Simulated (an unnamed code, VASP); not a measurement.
**One calculation of TlH3, two programs**

The input INCAR:

```
SYSTEM = TlH3
  PREC = Accurate
  ENCUT = 500
  EDIFF = 1E-6
  ISMEAR = 0
  SIGMA = 0.0217
  LREAL = .False.
  LASPH = .True.
  NELM = 120
  ALGO = Normal
  ISIF = 2
  LWAVE = .False.
  LCHARG = .True.
  GGA = PE
  LELF = .True.
  LVHAR = .True.
  NBANDS = 16
  GGA_COMPAT = .False.
```

File KPOINTS:

```
regular mesh
0
Gamma
  9 9 9
  0 0 0
```

POSCAR

```
TlH3
1.0
    3.7163190000      0.0000000000      0.0000000000
    0.0000000000      3.7163190000      0.0000000000
    0.0000000000      0.0000000000      3.7163190000
Tl H
1 3
Direct
    0.0000000000      0.0000000000      0.0000000000
    0.0000000000      0.5000000000      0.5000000000
    0.5000000000      0.0000000000      0.5000000000
    0.5000000000      0.5000000000      0.0000000000
```

Input for the unnamed code:

```yaml
crystal:
  lattice:
    - [3.716319, 0.0, 0.0]
    - [0.0, 3.716319, 0.0]
    - [0.0, 0.0, 3.716319]
  atoms:
    - { symbol: Tl, position: [0.0, 0.0, 0.0] }
    - { symbol: H, position: [0.0, 0.5, 0.5] }
    - { symbol: H, position: [0.5, 0.0, 0.5] }
    - { symbol: H, position: [0.5, 0.5, 0.0] }
  symmetry: { tolerance: 0.0003 }
kpoints:
  mp_grid: { grid: [9, 9, 9], shift: [0, 0, 0] }
  band_path:
    path:
      - [0.0, 0.0, 0.0]
      - [0.0, 0.5, 0.0]
      - [0.5, 0.5, 0.0]
      - [0.0, 0.0, 0.0]
      - [0.5, 0.5, 0.5]
      - [0.0, 0.5, 0.0]
      - [0.5, 0.5, 0.5]
      - [0.5, 0.5, 0.0]
    npoints: 8
magnetization:
  spin_polarized: false
scf:
  occupations: { method: gaussian, width: 0.0217 }
  lower_state_search: "off"
  max_iter: 200
hamiltonian:
  pseudopotentials: { kind: paw }
  xc: pbe
basis:
  ecutwfc: 420
  fft_grid_basis: typed
output:
  forces: true
  stress: true
  eigenvalues: true
  bader: true
  populations: true
  elf: true
  write_potential: true
  volumetric_format: npy
  dos:
    e_range: [-12, 8]
    de: 0.05
    projected: { site_lists: { H: [H], Tl: [Tl] } }
checkpoint:
  read: saved_state
```

Alike in both runs: task single point; functional PBE; k mesh 9 × 9 × 9; occupations gaussian, width 0.0217 eV; no spin polarisation.

|  | VASP | unnamed code |
| --- | --- | --- |
| version | VASP 6.6.1 | unnamed code |
| potentials or method | VASP PAW PBE potentials, release 64 (Tl_d, H), cutoff 500 eV | PAW plane waves |
| valence electrons in the cell | 16 | 16 |

The unnamed code gave:

```
pressure (GPa) : -6.4
```

Task: What did VASP give for the same quantities?

Result: Pressure (GPa): -6.5.

Spin-orbit coupling is off throughout.
